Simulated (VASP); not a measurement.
## CuW4: single point with PBE

The system is CuW4.

```
Cu W
1.0
     3.94829   -3.49570    0.00000
     3.94829    3.49570    0.00000
     0.00000    0.00000    3.11725
Cu W
1 4
Direct
  0.00000 0.00000 0.00000
  0.30749 0.30749 0.00000
  0.28383 0.71617 0.50000
  0.71617 0.28383 0.50000
  0.69251 0.69251 0.00000
```

The cell was generated, and may not be a known phase.

```json
{
  "Program": "VASP 6.6.1",
  "Task": "single point",
  "Functional": "PBE",
  "Potentials or basis": "VASP PAW PBE potentials, release 64 (Cu, W_sv)",
  "Cutoff": "600 eV",
  "k mesh": "3 × 3 × 5",
  "Occupations": "gaussian, width 0.2 eV",
  "Spin": "no spin polarisation",
  "Dipole correction": "no",
  "Further INCAR settings": "ALGO = Normal; EDIFF = 1e-06; NBANDS = 42"
}
```

| Quantity | Value |
| --- | --- |
| Pressure | 0.3 GPa |
| Largest force | 0.021 eV/Å |
| Band gap on the k mesh | zero (an odd number of electrons rules out a gap without spin polarisation) |

Forces on the atoms (eV/Å):
```
Cu   0.000  0.000  0.000
W   -0.012  0.000  0.000
W    0.000 -0.021  0.000
W    0.000  0.021  0.000
W    0.012  0.000  0.000
```

Stress tensor (GPa, compression positive):
```
 0.60  0.00  0.00
 0.00  0.21  0.00
 0.00  0.00 -0.05
```

Levels at points of the mesh, in eV from the Fermi level:
```tsv
k point	band 29	band 30	band 31	band 32	band 33	band 34	band 35	band 36	band 37	band 38
(0.00, 0.00, 0.00)	-1.53	-1.03	-0.98	-0.16	0.22	0.54	0.85	1.17	1.27	1.42
```

Wall time 87 s on 1 thread of Intel Xeon 8481C (shared host), peak memory 0.23 GiB.

Caveat: the k points lie up to 0.40 Å⁻¹ apart, too coarse for converged energies and pressures of a metal; spin-orbit coupling is left out, which moves the levels of the heavy elements.
